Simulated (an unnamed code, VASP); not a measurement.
This is a calculation of TiTe for the unnamed code.

File input.yaml:

```yaml
crystal:
  lattice:
    - [0.0, 3.0702665166, 3.0702665166]
    - [3.0702665166, 0.0, 3.0702665166]
    - [3.0702665166, 3.0702665166, 0.0]
  atoms:
    - { symbol: Ti, position: [0.5, 0.5, 0.5] }
    - { symbol: Te, position: [0.0, 0.0, 0.0] }
hamiltonian:
  xc: pbe
  pseudopotentials: { kind: paw, paw: { folder: soft_1 } }
kpoints:
  mp_grid: { grid: [8, 8, 8] }
scf:
  occupations: { method: fermi_dirac, width: 0.05 }
output:
  forces: true
  stress: true
  eigenvalues: true
```

Potentials or basis: unnamed-code PAW soft_1.

Launch:

```bash
$ dft run input.yaml --threads 1 --pin off --max-ram 3584MiB --backend cpu --events-out ev --progress --plain --runs-dir out
```

Q: Translate it to VASP 6.6.1. Potentials there: VASP PAW PBE potentials, release 64 (Ti_sv, Te).

A: As run (the cutoff follows the program's own potentials):

The input INCAR:

```
SYSTEM = TiTe
PREC = Accurate
ENCUT = 500
EDIFF = 1E-6
ISMEAR = -1
SIGMA = 0.05
LREAL = .False.
LASPH = .True.
NELM = 120
ALGO = Normal
ISIF = 2
LWAVE = .False.
LCHARG = .False.
GGA = PE
NBANDS = 16
GGA_COMPAT = .False.
```

The input KPOINTS:

```
Automatic mesh
0
Gamma
  8 8 8
  0 0 0
```

Contents of POSCAR:

```
TiTe
1.0
    0.0000000000      3.0702665166      3.0702665166
    3.0702665166      0.0000000000      3.0702665166
    3.0702665166      3.0702665166      0.0000000000
Ti Te
1 1
Direct
    0.5000000000      0.5000000000      0.5000000000
    0.0000000000      0.0000000000      0.0000000000
```

Potentials or basis: VASP PAW PBE potentials, release 64 (Ti_sv, Te).

Run with:

```console
$ cat potpaw_PBE.64/Ti_sv/POTCAR potpaw_PBE.64/Te/POTCAR > POTCAR
$ mpirun -np 1 vasp_std > vasp.out
```

Both were run:

|  | VASP | unnamed code | unnamed code less VASP |
| --- | --- | --- | --- |
| gap on the k mesh at the Fermi level (eV) | none | none | - |
| pressure (GPa) | -11.0 | -11.0 | -0.01 |

A gap of «none» marks a metal or a gap that the smearing closes. VASP's potentials hold 18 valence electrons a cell and the unnamed code's 28, so a difference there can come from the potentials and not from the codes.

Spin-orbit coupling is off throughout.

How long it took:

- unnamed code: 1.5 s of wall time on 1 thread of an Intel Xeon at 2.3 GHz, started by `dft run input.yaml --threads 1 --pin off --max-ram 3584MiB --backend cpu --events-out ev --progress --plain --runs-dir out`.

Each time is that of a single run on a host shared with other jobs, which can slow it. A time includes anything else that the run computed. The unnamed code was a development build.
